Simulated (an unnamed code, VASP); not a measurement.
Cs4H in VASP and in the unnamed code

```
Cs H
1.0
     0.00000    6.43481    6.43481
     6.43481    0.00000    6.43481
     6.43481    6.43481    0.00000
Cs H
4 1
Direct
  0.37483 0.37483 0.37483
  0.37483 0.37483 0.87552
  0.37483 0.87552 0.37483
  0.87552 0.37483 0.37483
  0.00000 0.00000 0.00000
```

Alike in both runs: functional PBE; k mesh 4 × 4 × 4; occupations gaussian, width 0.1 eV; no spin polarisation.

The unnamed code relaxed the structure, and its values are those at the end. VASP's run is a single point on that final structure, the one shown.

|  | VASP | unnamed code |
| --- | --- | --- |
| version | VASP 6.6.1 | unnamed code |
| potentials or method | VASP PAW PBE potentials, release 64 (Cs_sv, H) | scalar-relativistic, plane waves, PAW |
| plane-wave cutoff (eV) | 520 | 420 |
| valence electrons in the cell | 37 | 37 |

|  | VASP | unnamed code | unnamed code less VASP |
| --- | --- | --- | --- |
| gap on the k mesh at the Fermi level (eV) | none | none | - |
| pressure (GPa) | 0.4 | 0.4 | +0.01 |
| rms of the force components (eV/Å) | 0.026 | 0.026 | +0.0001 |

A gap of «none» marks a metal or a gap that the smearing closes.

Neither program's run includes spin-orbit coupling.

Cost of the runs:

- unnamed code: 38 s of wall time on 1 thread of an AMD EPYC 7B13 (Zen 3), started by `dft run input.yaml --threads 1 --pin off --max-ram 2560MiB --backend cpu --events-out ev --progress --plain --runs-dir out`.

Each time is that of a single run on a host shared with other jobs, which can slow it. The unnamed code's time covers its whole relaxation, of 10 steps. The unnamed code was a development build.
